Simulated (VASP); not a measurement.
Input of a VASP 6.6.1 run:

INCAR

```
SYSTEM = PbSe2
  PREC = Accurate
  ENCUT = 500
  EDIFF = 1E-6
  ISMEAR = 0
  SIGMA = 0.05
  LREAL = .FALSE.
  LASPH = .TRUE.
  NELM = 120
  ALGO = Normal
  ISIF = 2
  LWAVE = .FALSE.
  LCHARG = .TRUE.
  GGA = PE
  LELF = .TRUE.
  LVHAR = .TRUE.
  NBANDS = 20
  GGA_COMPAT = .FALSE.
```

File KPOINTS:

```
regular mesh
0
G
  10 10 10
  0 0 0
```

The input POSCAR:

```
PbSe2
1.0
    2.0189052094      1.1656154661      5.6403073873
   -2.0189052094      1.1656154661      5.6403073873
    0.0000000000     -2.3312309322      5.6403073873
Pb Se
1 2
Direct
    0.0000000000      0.0000000000      0.0000000000
    0.2300620494      0.2300620494      0.2300620494
    0.7699379506      0.7699379506      0.7699379506
```

Potentials or basis: VASP PAW PBE potentials, release 64 (Pb_d, Se).

Command:

```sh
$ cat potpaw_PBE.64/Pb_d/POTCAR potpaw_PBE.64/Se/POTCAR > POTCAR
$ mpirun -np 1 vasp_std > vasp.out
```

Task: Predict the band gap on the k mesh.

Result: Zero (bands 13 and 14 overlap by 0.78 eV).

Task: Estimate the pressure.

Result: 1.8 GPa.

Task: Estimate the largest force.

Result: 0.008 eV/Å.

Forces in eV/Å, atoms in the order of the input:
```
Pb   0.000  0.000  0.000
Se   0.000  0.000 -0.008
Se   0.000  0.000  0.008
```

Caveat: semilocal functionals underestimate gaps, so a narrow gap can read as zero; spin-orbit coupling is left out, which moves the levels of the heavy elements.

The PBE single point behind this (3 atoms in its input) needed 8.5 min of wall time on one MPI rank of Intel Xeon 8259CL. The host was shared with other jobs.
